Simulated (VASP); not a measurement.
# AlN (F-43m) in VASP: notebook, part 2 of 2

VASP 6.6.1. Earlier steps stand in the parts before.

### Step 3. Single point, PBE

Contents of INCAR:

```
  PREC = Accurate
  ENCUT = 600
  EDIFF = 1E-6
  ISMEAR = 0
  SIGMA = 0.01
  LREAL = False
  LASPH = True
  NELM = 120
  ALGO = Normal
  ISIF = 2
  LWAVE = False
  LCHARG = False
  GGA = PE
  NBANDS = 11
  GGA_COMPAT = False
```

Contents of KPOINTS:

```
Automatic mesh
0
Gamma
  6 6 6
```

Contents of POSCAR:

```
AlN
1.0
    0.0000000000      2.1839935596      2.1839935596
    2.1839935596      0.0000000000      2.1839935596
    2.1839935596      2.1839935596      0.0000000000
Al N
1 1
Direct
    0.0000000000      0.0000000000      0.0000000000
    0.2500000000      0.2500000000      0.2500000000
```

Potentials or basis: VASP PAW PBE potentials, release 64 (Al, N).

Launch:

```console
cat potpaw_PBE.64/Al/POTCAR potpaw_PBE.64/N/POTCAR > POTCAR
mpirun -np 1 vasp_std > vasp.out
```

OUTCAR:

```text
PREC = Accurate
   ENCUT = 600
   EDIFF = 1E-6
   ISMEAR = 0
   LREAL = False
   LASPH = True
   NELM = 120
   ISIF = 2
   GGA = PE

 ion  position               nearest neighbor table
   1  0.000  0.000  0.000-   2 1.89   2 1.89   2 1.89   2 1.89
   2  0.250  0.250  0.250-   1 1.89   1 1.89   1 1.89   1 1.89

  LATTYP: Found a face centered cubic cell.
 ALAT       =     4.3679871192

  Lattice vectors:

 A1 = (   0.0000000000,   2.1839935596,   2.1839935596)
 A2 = (   2.1839935596,   0.0000000000,   2.1839935596)
 A3 = (   2.1839935596,   2.1839935596,   0.0000000000)

Analysis of symmetry for initial positions (statically):
=====================================================================
 Subroutine PRICEL returns:
 Original cell was already a primitive cell.

 Routine SETGRP: Setting up the symmetry group for a
 face centered cubic supercell.

 Subroutine GETGRP returns: Found 24 space group operations
 (whereof 24 operations were pure point group operations)
 out of a pool of 48 trial point group operations.

The static configuration has the point symmetry T_d .

[... 161 lines left out ...]
      1      -9.0099      2.00000
      2       5.9721      2.00000
      3       5.9721      2.00000
      4       5.9721      2.00000
      5      10.1673      0.00000
      6      18.5306      0.00000
      7      18.5306      0.00000
      8      18.5306      0.00000
      9      23.6589      0.00000
     10      23.6589      0.00000
     11      25.0607      0.00000
[... 197 lines left out ...]
 k-point    16 :      -0.3333    0.5000    0.1667
  band No.  band energies     occupation
      1      -6.2839      2.00000
      2       1.6586      2.00000
      3       3.1927      2.00000
      4       3.4706      2.00000
      5      11.2192      0.00000
      6      16.2858      0.00000
      7      18.9567      0.00000
      8      18.9956      0.00000
      9      22.5454      0.00000
     10      26.1876      0.00000
     11      30.5483      0.00000

------------------------ aborting loop because EDIFF is reached ----------------------------------------

  FORCE on cell =-STRESS in cart. coord.  units (eV):
  Direction    XX          YY          ZZ          XY          YZ          ZX
  --------------------------------------------------------------------------------------
  -------------------------------------------------------------------------------------
  Total        0.5794366      0.5794366      0.5794366     -0.0000000      0.0000000     -0.0000000
  in kB       44.5586975     44.5586975     44.5586975     -0.0000000      0.0000000     -0.0000000
  external PRESSURE =      44.5586975 kB  Pullay stress =       0.0000000 kB

 VOLUME and BASIS-vectors are now :
 -----------------------------------------------------------------------------
  energy-cutoff  :      600.00
  volume of cell :       20.83
      direct lattice vectors                 reciprocal lattice vectors
     0.000000000  2.183993560  2.183993560    -0.228938404  0.228938404  0.228938404
     2.183993560  0.000000000  2.183993560     0.228938404 -0.228938404  0.228938404
     2.183993560  2.183993560  0.000000000     0.228938404  0.228938404 -0.228938404

 POSITION                                       TOTAL-FORCE (eV/Angst)
 -----------------------------------------------------------------------------------
      0.00000      0.00000      0.00000         0.000000      0.000000      0.000000
      1.09200      1.09200      1.09200        -0.000000     -0.000000     -0.000000
 -----------------------------------------------------------------------------------
    total drift:                                0.000000      0.000000      0.000000

  FREE ENERGIE OF THE ION-ELECTRON SYSTEM (eV)
  ---------------------------------------------------
  free  energy   TOTEN  =       -14.8400978963 eV

  energy  without entropy=      -14.8400978963  energy(sigma->0) =      -14.84009790
```

OSZICAR:

```text
N       E                     dE             d eps       ncg     rms          rms(c)
DAV:   1     0.160460031886E+02    0.16046E+02   -0.42843E+03   352   0.698E+02
DAV:   2    -0.160150751761E+02   -0.32061E+02   -0.30550E+02   422   0.158E+02
DAV:   3    -0.172165540488E+02   -0.12015E+01   -0.11998E+01   455   0.294E+01
DAV:   4    -0.172224728778E+02   -0.59188E-02   -0.59185E-02   400   0.217E+00
DAV:   5    -0.172225426579E+02   -0.69780E-04   -0.69779E-04   433   0.227E-01    0.862E+00
DAV:   6    -0.148501252957E+02    0.23724E+01   -0.11839E+01   438   0.181E+01    0.281E+00
DAV:   7    -0.148465008940E+02    0.36244E-02   -0.17364E-01   406   0.321E+00    0.204E+00
DAV:   8    -0.148414931314E+02    0.50078E-02   -0.28578E-02   379   0.170E+00    0.581E-01
DAV:   9    -0.148400487149E+02    0.14444E-02   -0.39522E-03   421   0.400E-01    0.233E-01
DAV:  10    -0.148400881047E+02   -0.39390E-04   -0.50168E-04   385   0.146E-01    0.202E-02
DAV:  11    -0.148400979342E+02   -0.98295E-05   -0.17899E-05   412   0.300E-02    0.159E-02
DAV:  12    -0.148400978963E+02    0.37840E-07   -0.53733E-07   257   0.598E-03
   1 F= -.14840098E+02 E0= -.14840098E+02  d E =-.232068E-13
```

stdout:

```text
POSCAR found type information on POSCAR AlN
 POSCAR found :  2 types and       2 ions
 scaLAPACK will be used
 LDA part: xc-table for (Slater+PW92), standard interpolation
 POSCAR, INCAR and KPOINTS ok, starting setup
 FFT: planning ... GRIDC
 FFT: planning ... GRID_SOFT
 FFT: planning ... GRID
 WAVECAR not read
 entering main loop
```

It took 13 s on 1 thread of Intel Xeon 8481C, shared host; peak memory 0.14 GiB.

What came out:

```
Free energy            : -14.8401 eV
Pressure               : 4.5 GPa
Band gap on the k mesh : 3.32 eV (least direct gap 4.20 eV)
```

Caveat: the cell stands under pressure.

### Step 4. Single point, PBE

Contents of INCAR:

```
SYSTEM = AlN
PREC = Accurate
ENCUT = 600
EDIFF = 1E-6
ISMEAR = 0
SIGMA = 0.01
LREAL = .FALSE.
LASPH = .TRUE.
NELM = 120
ALGO = Normal
ISIF = 2
LWAVE = .FALSE.
LCHARG = .FALSE.
GGA = PE
NBANDS = 11
GGA_COMPAT = .FALSE.
```

Contents of KPOINTS:

```
Automatic mesh
0
G
  6 6 6
  0 0 0
```

POSCAR is that of step 3.

Potentials or basis: VASP PAW PBE potentials, release 64 (Al, N).

Launch:

```console
cat potpaw_PBE.64/Al/POTCAR potpaw_PBE.64/N/POTCAR > POTCAR
mpirun -np 1 vasp_std > vasp.out
```

OUTCAR:

```text
SYSTEM = AlN
   PREC = Accurate
   ENCUT = 600
   EDIFF = 1E-6
   ISMEAR = 0
   LREAL = .FALSE.
   LASPH = .TRUE.
   NELM = 120
   ISIF = 2
   GGA = PE

 ion  position               nearest neighbor table
   1  0.000  0.000  0.000-   2 1.89   2 1.89   2 1.89   2 1.89
   2  0.250  0.250  0.250-   1 1.89   1 1.89   1 1.89   1 1.89

  LATTYP: Found a face centered cubic cell.
 ALAT       =     4.3679871192

  Lattice vectors:

 A1 = (   0.0000000000,   2.1839935596,   2.1839935596)
[... 399 lines left out ...]

------------------------ aborting loop because EDIFF is reached ----------------------------------------

  FORCE on cell =-STRESS in cart. coord.  units (eV):
  Direction    XX          YY          ZZ          XY          YZ          ZX
  --------------------------------------------------------------------------------------
  -------------------------------------------------------------------------------------
  Total        0.5794366      0.5794366      0.5794366     -0.0000000      0.0000000     -0.0000000
  in kB       44.5586975     44.5586975     44.5586975     -0.0000000      0.0000000     -0.0000000
  external PRESSURE =      44.5586975 kB  Pullay stress =       0.0000000 kB

 VOLUME and BASIS-vectors are now :
 -----------------------------------------------------------------------------
  energy-cutoff  :      600.00
  volume of cell :       20.83
      direct lattice vectors                 reciprocal lattice vectors
     0.000000000  2.183993560  2.183993560    -0.228938404  0.228938404  0.228938404
     2.183993560  0.000000000  2.183993560     0.228938404 -0.228938404  0.228938404
     2.183993560  2.183993560  0.000000000     0.228938404  0.228938404 -0.228938404

 POSITION                                       TOTAL-FORCE (eV/Angst)
 -----------------------------------------------------------------------------------
      0.00000      0.00000      0.00000         0.000000      0.000000      0.000000
      1.09200      1.09200      1.09200        -0.000000     -0.000000     -0.000000
 -----------------------------------------------------------------------------------
    total drift:                                0.000000      0.000000      0.000000

  FREE ENERGIE OF THE ION-ELECTRON SYSTEM (eV)
  ---------------------------------------------------
  free  energy   TOTEN  =       -14.8400978963 eV

  energy  without entropy=      -14.8400978963  energy(sigma->0) =      -14.84009790
```

OSZICAR:

```text
N       E                     dE             d eps       ncg     rms          rms(c)
DAV:   1     0.160460031886E+02    0.16046E+02   -0.42843E+03   352   0.698E+02
DAV:   2    -0.160150751761E+02   -0.32061E+02   -0.30550E+02   422   0.158E+02
DAV:   3    -0.172165540488E+02   -0.12015E+01   -0.11998E+01   455   0.294E+01
DAV:   4    -0.172224728778E+02   -0.59188E-02   -0.59185E-02   400   0.217E+00
DAV:   5    -0.172225426579E+02   -0.69780E-04   -0.69779E-04   433   0.227E-01    0.862E+00
DAV:   6    -0.148501252957E+02    0.23724E+01   -0.11839E+01   438   0.181E+01    0.281E+00
DAV:   7    -0.148465008940E+02    0.36244E-02   -0.17364E-01   406   0.321E+00    0.204E+00
DAV:   8    -0.148414931314E+02    0.50078E-02   -0.28578E-02   379   0.170E+00    0.581E-01
DAV:   9    -0.148400487149E+02    0.14444E-02   -0.39522E-03   421   0.400E-01    0.233E-01
DAV:  10    -0.148400881047E+02   -0.39390E-04   -0.50168E-04   385   0.146E-01    0.202E-02
DAV:  11    -0.148400979342E+02   -0.98295E-05   -0.17899E-05   412   0.300E-02    0.159E-02
DAV:  12    -0.148400978963E+02    0.37840E-07   -0.53733E-07   257   0.598E-03
   1 F= -.14840098E+02 E0= -.14840098E+02  d E =-.232068E-13
```

stdout:

```text
POSCAR found type information on POSCAR AlN
 POSCAR found :  2 types and       2 ions
 scaLAPACK will be used
 LDA part: xc-table for (Slater+PW92), standard interpolation
 POSCAR, INCAR and KPOINTS ok, starting setup
 FFT: planning ... GRIDC
 FFT: planning ... GRID_SOFT
 FFT: planning ... GRID
 WAVECAR not read
 entering main loop
```

It took 7.1 s on 1 thread of Intel Xeon 8481C, shared host; peak memory 0.14 GiB.

What came out:

| Item | Value |
| --- | --- |
| Free energy | -14.8401 eV |
| Pressure | 4.5 GPa |
| Band gap on the k mesh | 3.32 eV (least direct gap 4.20 eV) |

Levels at points of the mesh, in eV from the valence-band top:
```csv
k point,band 2,band 3,band 4,band 5,band 6,band 7
"(0.00, 0.00, 0.00)",0.00,0.00,0.00,4.20,12.56,12.56
"(0.50, 0.00, 0.00)",-5.86,-0.48,-0.48,7.38,9.86,11.14
"(0.50, 0.50, 0.00)",-4.90,-1.77,-1.77,3.32,8.61,13.96
```

Caveat: the cell stands under pressure. A k mesh can miss the band edges.
